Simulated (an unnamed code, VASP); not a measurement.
## One calculation of AgBr, two programs

INCAR

```
SYSTEM = AgBr
PREC = Accurate
ENCUT = 500
EDIFF = 1E-6
ISMEAR = 1
SIGMA = 0.05
LREAL = .False.
LASPH = .True.
NELM = 120
ALGO = Normal
ISIF = 2
LWAVE = .False.
LCHARG = .False.
GGA = PS
NBANDS = 16
GGA_COMPAT = .False.
```

File KPOINTS:

```
Automatic mesh
0
Gamma
  6 6 6
  0 0 0
```

POSCAR

```
AgBr
1.0
    0.0000000000      2.8927333262      2.8927333262
    2.8927333262      0.0000000000      2.8927333262
    2.8927333262      2.8927333262      0.0000000000
Ag Br
1 1
Direct
    0.0000000000      0.0000000000      0.0000000000
    0.5000000000      0.5000000000      0.5000000000
```

Input for the unnamed code:

```yaml
crystal:
  lattice:
    - [0.0, 2.8927333262, 2.8927333262]
    - [2.8927333262, 0.0, 2.8927333262]
    - [2.8927333262, 2.8927333262, 0.0]
  atoms:
    - { symbol: Ag, position: [0.0, 0.0, 0.0] }
    - { symbol: Br, position: [0.5, 0.5, 0.5] }
kpoints:
  mp_grid: { grid: [6, 6, 6] }
hamiltonian:
  xc: pbesol
scf:
  occupations: { method: cold, width: 0.05 }
  n_extra_bands: 4
output:
  forces: true
  stress: true
  eigenvalues: true
```

Alike in both runs: task single point; functional PBEsol; k mesh 6 × 6 × 6; no spin polarisation.

```csv
,VASP,unnamed code
version,VASP 6.6.1,unnamed code
potentials or method,"VASP PAW PBE potentials, release 64 (Ag, Br)",plane waves
plane-wave cutoff (eV),500,420
occupations,"methfessel-paxton of order 1, width 0.05 eV","cold, width 0.05 eV"
valence electrons in the cell,18,26
```

```csv
,VASP,unnamed code,unnamed code less VASP
gap on the k mesh at the Fermi level (eV),0.51,0.51,0.000
pressure (GPa),-2.6,-2.6,+0.02
```

VASP's potentials were made for PBE, not for PBEsol. VASP's potentials hold 18 valence electrons a cell and the unnamed code's 26, so a difference there can come from the potentials and not from the codes.

Run times:

|  | unnamed code | VASP |
| --- | --- | --- |
| wall time | 2.6 s | not given |
| run on | 4 threads | 1 core |
| processor | not recorded | Intel Xeon Platinum 8375C (Ice Lake) |
| launch command | `dft run input.yaml --threads 4 --pin off --max-ram 3686MiB --backend cpu --events-out ev --progress --plain --runs-dir out` | `mpirun -np 1 vasp_std > vasp.out` |

Each time is that of a single run on a host shared with other jobs, which can slow it. A time includes anything else that the run computed. The unnamed code was a development build.
